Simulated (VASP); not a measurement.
# Ga4As3P (P-4m2) in VASP: further runs

Runs on Ga4As3P. Level: PBE. Tasks: single point.

All numbers are computed with VASP 6.6.1; they aren't measurements. Logs are shortened: lines on timing, memory, paths and dates and some standing lists are left out, and cuts for length are marked.

## (1) The cell of the first run

It takes space group P-4m2 (No. 115, tetragonal). The conventional cell has a = 4.019 Å, b = 4.019 Å, c = 11.371 Å, α = 90.00°, β = 90.00°, γ = 90.00°. Within 3.2 Å of Ga (site symmetry 2mm) lie 2 P at 2.42 Å and 2 As at 2.48 Å. Ga (site symmetry 2mm) has 4 As at 2.48 Å within 3.3 Å. P (site symmetry -4m2) has 4 Ga at 2.42 Å within 3.2 Å. Within 3.3 Å of As (site symmetry -4m2) lie 4 Ga at 2.48 Å. Within 3.3 Å of As (site symmetry 2mm) lie 4 Ga at 2.48 Å.

## (2) Single point, PBE

Contents of INCAR:

```
SYSTEM = Ga4As3P
  ALGO = Normal
  EDIFF = 1E-6
  ENCUT = 520
  GGA = PE
  ISIF = 2
  ISMEAR = 0
  LASPH = .True.
  LCHARG = .True.
  LELF = .True.
  LREAL = .False.
  LVHAR = .True.
  LWAVE = .False.
  NBANDS = 46
  NELM = 60
  PREC = Accurate
  SIGMA = 0.02
```

Contents of KPOINTS:

```
k-points
0
Gamma
  10 10 4
  0 0 0
```

Contents of POSCAR:

```
Ga4As3P
1.0
    4.0188733388      0.0000000000      0.0000000000
    0.0000000000      4.0188733388      0.0000000000
    0.0000000000      0.0000000000     11.3713468086
Ga P As
4 1 3
Direct
    0.5000000000      0.0000000000      0.6181456499
    0.0000000000      0.5000000000      0.8725962315
    0.5000000000      0.0000000000      0.1274037685
    0.0000000000      0.5000000000      0.3818543501
    0.0000000000      0.0000000000      0.5000000000
    0.0000000000      0.0000000000      0.0000000000
    0.5000000000      0.5000000000      0.2545708365
    0.5000000000      0.5000000000      0.7454291635
```

Potentials or basis: VASP PAW PBE potentials, release 64 (Ga_d, P, As).

On the command line:

```sh
$ cat potpaw_PBE.64/Ga_d/POTCAR potpaw_PBE.64/P/POTCAR potpaw_PBE.64/As/POTCAR > POTCAR
$ mpirun -np 1 vasp_std > vasp.out
```

OUTCAR:

```text
SYSTEM = Ga4As3P
   EDIFF = 1E-6
   ENCUT = 520
   GGA = PE
   ISIF = 2
   ISMEAR = 0
   LASPH = .True.
   LREAL = .False.
   NELM = 60
   PREC = Accurate

 ion  position               nearest neighbor table
   1  0.500  0.000  0.618-   5 2.42   5 2.42   8 2.48   8 2.48
   2  0.000  0.500  0.873-   8 2.48   8 2.48   6 2.48   6 2.48
   3  0.500  0.000  0.127-   7 2.48   7 2.48   6 2.48   6 2.48
   4  0.000  0.500  0.382-   5 2.42   5 2.42   7 2.48   7 2.48
   5  0.000  0.000  0.500-   1 2.42   4 2.42   4 2.42   1 2.42
   6  0.000  0.000  0.000-   2 2.48   3 2.48   2 2.48   3 2.48
   7  0.500  0.500  0.255-   3 2.48   3 2.48   4 2.48   4 2.48
   8  0.500  0.500  0.745-   2 2.48   2 2.48   1 2.48   1 2.48

  LATTYP: Found a simple tetragonal cell.
 ALAT       =     4.0188733388
 C/A-ratio  =     2.8294862390

  Lattice vectors:

 A1 = (   4.0188733388,   0.0000000000,   0.0000000000)
 A2 = (   0.0000000000,   4.0188733388,   0.0000000000)
 A3 = (   0.0000000000,   0.0000000000,  11.3713468086)

Analysis of symmetry for initial positions (statically):
=====================================================================
 Subroutine PRICEL returns:
 Original cell was already a primitive cell.

 Routine SETGRP: Setting up the symmetry group for a
 simple tetragonal supercell.

 Subroutine GETGRP returns: Found  8 space group operations
 (whereof  8 operations were pure point group operations)
 out of a pool of 16 trial point group operations.

The static configuration has the point symmetry D_2d.

Analysis of symmetry for dynamics (positions and initial velocities):
=====================================================================
 Subroutine PRICEL returns:
 Original cell was already a primitive cell.

 Routine SETGRP: Setting up the symmetry group for a
 simple tetragonal supercell.

 Subroutine GETGRP returns: Found  8 space group operations
 (whereof  8 operations were pure point group operations)
 out of a pool of 16 trial point group operations.

The dynamic configuration has the point symmetry D_2d.

 Subroutine INISYM returns: Found  8 space group operations
 (whereof  8 operations are pure point group operations),
 and found     1 'primitive' translations

----------------------------------------------------------------------------------------

                                     Primitive cell

  volume of cell :     183.6625

  direct lattice vectors                    reciprocal lattice vectors
     4.018873339  0.000000000  0.000000000     0.248825956  0.000000000  0.000000000
     0.000000000  4.018873339  0.000000000     0.000000000  0.248825956  0.000000000
     0.000000000  0.000000000 11.371346809     0.000000000  0.000000000  0.087940331

  length of vectors
     4.018873339  4.018873339 11.371346809     0.248825956  0.248825956  0.087940331

  position of ions in fractional coordinates (direct lattice)
     0.500000000  0.000000000  0.618145650
     0.000000000  0.500000000  0.872596231
     0.500000000  0.000000000  0.127403769
     0.000000000  0.500000000  0.381854350
     0.000000000  0.000000000  0.500000000
     0.000000000  0.000000000  0.000000000
     0.500000000  0.500000000  0.254570837
     0.500000000  0.500000000  0.745429163

  ion indices of the primitive-cell ions
   primitive index   ion index
                 1           1
                 2           2
                 3           3
                 4           4
                 5           5
                 6           6
                 7           7
                 8           8

----------------------------------------------------------------------------------------

 KPOINTS: k-points

Automatic generation of k-mesh.
 Grid dimensions read from file:
 generate k-points for:   10   10    4

 Generating k-lattice:

  Cartesian coordinates                     Fractional coordinates (reciprocal lattice)
     0.024882596  0.000000000  0.000000000     0.100000000  0.000000000  0.000000000
     0.000000000  0.024882596  0.000000000     0.000000000  0.100000000  0.000000000
     0.000000000  0.000000000  0.021985083     0.000000000  0.000000000  0.250000000

  Length of vectors
     0.024882596  0.024882596  0.021985083

  Shift w.r.t. Gamma in fractional coordinates (k-lattice)
     0.000000000  0.000000000  0.000000000

 Subroutine IBZKPT returns following result:
 ===========================================

 Found     63 irreducible k-points:

 Following reciprocal coordinates:
            Coordinates               Weight
  0.000000  0.000000  0.000000      1.000000
  0.100000  0.000000  0.000000      4.000000
  0.200000  0.000000  0.000000      4.000000
  0.300000  0.000000  0.000000      4.000000
  0.400000  0.000000  0.000000      4.000000
  0.500000  0.000000  0.000000      2.000000
[... 16 lines left out ...]
  0.100000  0.000000  0.250000      8.000000
  0.200000  0.000000  0.250000      8.000000
 [... further k-points ...]
   k-points           NKPTS =     63   k-points in BZ     NKDIM =     63   number of bands    NBANDS=     46
   number of dos      NEDOS =    301   number of ions     NIONS =      8
   total plane-waves  NPLWV =  81000
   dimension x,y,z NGX =    30 NGY =   30 NGZ =   90
   dimension x,y,z NGXF=    60 NGYF=   60 NGZF=  180
   ions per type =               4   1   3
   NGX,Y,Z   is equivalent  to a cutoff of  12.41, 12.41, 13.16 a.u.
   NGXF,Y,Z  is equivalent  to a cutoff of  24.82, 24.82, 26.32 a.u.
 SYSTEM =  Ga4As3P
   PREC   = accura    normal or accurate (medium, high low for compatibility)
   ISTART =      0    job   : 0-new  1-cont  2-samecut
   ICHARG =      2    charge: 1-file 2-atom 10-const
   ISPIN  =      1    spin polarized calculation?
   LNONCOLLINEAR =      F non collinear calculations
   LSORBIT =      F    spin-orbit coupling
   LASPH  =      T    aspherical Exc in radial PAW
   ENCUT  =  520.0 eV  38.22 Ry    6.18 a.u.   7.47  7.47 21.14*2*pi/ulx,y,z
   NELM   =     60;   NELMIN=  2; NELMDL= -5     # of ELM steps
   EDIFF  = 0.1E-05   stopping-criterion for ELM
   LREAL  =      F    real-space projection
[... 7 lines left out ...]
   TEBEG  =    0.0;   TEEND  =   0.0 temperature during run
   PSTRESS=    0.0 pullay stress
   NELECT =      72.0000    total number of electrons
   NUPDOWN=      -1.0000    fix difference up-down
   EMIN   =  10.00;   EMAX   =-10.00  energy-range for DOS
   EFERMI =   0.00;   METHOD = LEGACY
   ISMEAR =     0;   SIGMA  =   0.02  broadening in eV -4-tet -1-fermi 0-gaus
   EFERMI_NEDOS =   21; number of points for ismear=-14 and -15
   IALGO  =     38    algorithm
   IMIX   =      4    mixing-type and parameters
     AMIX     =   0.40;   BMIX     =  1.00
     AMIX_MAG =   1.60;   BMIX_MAG =  1.00
  volume/ion in A,a.u.               =      22.96       154.93
  Fermi-wavevector in a.u.,A,eV,Ry     =   1.198153  2.264180 19.532112  1.435570
  Thomas-Fermi vector in A             =   2.334049
   LORBIT       =      0    0 simple, 1 ext, 2 COOP (PROOUT), +10 PAW based schemes
   GGA     = PE    functional components
   LHFCALC =     F    Hartree Fock is set to
   AEXX    =    0.0000 exact exchange contribution
   IVDW    =     0    specifies the selected vdW correction
   LEPSILON=     F    determine dielectric tensor
   LRPA    =     F    only Hartree local field effects (RPA)
 non-spin polarized calculation
 Gauss-broadening in eV      SIGMA  =   0.02
  energy-cutoff  :      520.00
  volume of cell :      183.66
 maximum number of plane-waves:      4994
 NGX is ok and might be reduce to    30

 number of electron      72.0000042 magnetization

 Free energy of the ion-electron system (eV)
  ---------------------------------------------------
  ext. energy  EPLUGINS =         0.00000000
  ---------------------------------------------------
  free energy    TOTEN  =       -33.90227298 eV

  energy without entropy =      -33.90227298  energy(sigma->0) =      -33.90227298

 E-fermi :   3.8031     XC(G=0):  -9.4560

 val. band max:        3.7209401656   @ k =   0.0000   0.0000   0.0000
 cond. band min:       4.1943599033   @ k =   0.0000   0.0000   0.0000
 fundamental gap:      0.4734197377
 Fermi energy:         3.8030808618

 k-point     1 :       0.0000    0.0000    0.0000
  band No.  band energies     occupation
      1     -11.0835      2.00000
      2     -11.0378      2.00000
      3     -11.0301      2.00000
      4     -10.9947      2.00000
      5     -10.9947      2.00000
      6     -10.9774      2.00000
[... 38 lines left out ...]
     45       7.4596      0.00000
     46       7.5129      0.00000

 k-point     2 :       0.1000    0.0000    0.0000
  band No.  band energies     occupation
      1     -11.0814      2.00000
      2     -11.0384      2.00000
      3     -11.0302      2.00000
      4     -10.9979      2.00000
      5     -10.9939      2.00000
      6     -10.9760      2.00000
[... 38 lines left out ...]
     45       7.5331      0.00000
     46       7.8422      0.00000

 k-point     3 :       0.2000    0.0000    0.0000
  band No.  band energies     occupation
      1     -11.0761      2.00000
      2     -11.0414      2.00000
      3     -11.0320      2.00000
      4     -11.0060      2.00000
      5     -10.9916      2.00000
      6     -10.9745      2.00000
[... 38 lines left out ...]
     45       7.7714      0.00000
     46       8.6480      0.00000

 k-point     4 :       0.3000    0.0000    0.0000
  band No.  band energies     occupation
      1     -11.0697      2.00000
      2     -11.0478      2.00000
      3     -11.0366      2.00000
      4     -11.0161      2.00000
      5     -10.9884      2.00000
      6     -10.9745      2.00000
[... 920 lines left out ...]
     45       7.7140      0.00000
     46       7.7140      0.00000

 k-point    23 :       0.1000    0.0000    0.2500
  band No.  band energies     occupation
      1     -11.0798      2.00000
      2     -11.0488      2.00000
      3     -11.0180      2.00000
      4     -10.9987      2.00000
      5     -10.9936      2.00000
      6     -10.9781      2.00000
[... 38 lines left out ...]
     45       7.7610      0.00000
     46       7.7943      0.00000

 k-point    24 :       0.2000    0.0000    0.2500
  band No.  band energies     occupation
      1     -11.0749      2.00000
      2     -11.0485      2.00000
      3     -11.0238      2.00000
      4     -11.0069      2.00000
      5     -10.9915      2.00000
      6     -10.9749      2.00000
[... 38 lines left out ...]
     45       8.0091      0.00000
     46       8.6143      0.00000

 [... further k-points ...]

------------------------ aborting loop because EDIFF is reached ----------------------------------------

  FORCE on cell =-STRESS in cart. coord.  units (eV):
  Direction    XX          YY          ZZ          XY          YZ          ZX
  --------------------------------------------------------------------------------------
  -------------------------------------------------------------------------------------
  Total        0.1620718      0.1620718      0.1687603      0.0000000      0.0000000     -0.0000000
  in kB        1.4138309      1.4138309      1.4721780      0.0000000      0.0000000     -0.0000000
  external PRESSURE =       1.4332799 kB  Pullay stress =       0.0000000 kB

 VOLUME and BASIS-vectors are now :
 -----------------------------------------------------------------------------
  energy-cutoff  :      520.00
  volume of cell :      183.66
      direct lattice vectors                 reciprocal lattice vectors
     4.018873339  0.000000000  0.000000000     0.248825956  0.000000000  0.000000000
     0.000000000  4.018873339  0.000000000     0.000000000  0.248825956  0.000000000
     0.000000000  0.000000000 11.371346809     0.000000000  0.000000000  0.087940331

 POSITION                                       TOTAL-FORCE (eV/Angst)
 -----------------------------------------------------------------------------------
      2.00944      0.00000      7.02915         0.000000     -0.000000     -0.014877
      0.00000      2.00944      9.92259        -0.000000     -0.000000     -0.001296
      2.00944      0.00000      1.44875         0.000000     -0.000000      0.001296
      0.00000      2.00944      4.34220        -0.000000     -0.000000      0.014877
      0.00000      0.00000      5.68567        -0.000000     -0.000000      0.000000
      0.00000      0.00000      0.00000        -0.000000     -0.000000      0.000000
      2.00944      2.00944      2.89481        -0.000000      0.000000      0.000436
      2.00944      2.00944      8.47653        -0.000000     -0.000000     -0.000436
 -----------------------------------------------------------------------------------
    total drift:                                0.000000      0.000000     -0.000000

  FREE ENERGIE OF THE ION-ELECTRON SYSTEM (eV)
  ---------------------------------------------------
  free  energy   TOTEN  =       -33.9022729843 eV

  energy  without entropy=      -33.9022729843  energy(sigma->0) =      -33.90227298
```

Run time: 12 min. Hardware: 1 thread of Intel Xeon Platinum 8259CL at 2.50GHz (Skylake/Cascade Lake), shared host; peak memory 0.55 GiB.

Results:

```yaml
Free_energy: -33.9023 eV
Pressure: 0.1 GPa
Largest_force: 0.015 eV/Å
Band_gap_on_the_k_mesh: 0.47 eV
```

Forces on the atoms (eV/Å):
```
Ga   0.000  0.000 -0.015
Ga   0.000  0.000 -0.001
Ga   0.000  0.000  0.001
Ga   0.000  0.000  0.015
P    0.000  0.000  0.000
As   0.000  0.000  0.000
As   0.000  0.000  0.000
As   0.000  0.000  0.000
```

Caveat: semilocal functionals underestimate gaps, and a narrow one can read as zero.

[end of part 1 of 2]
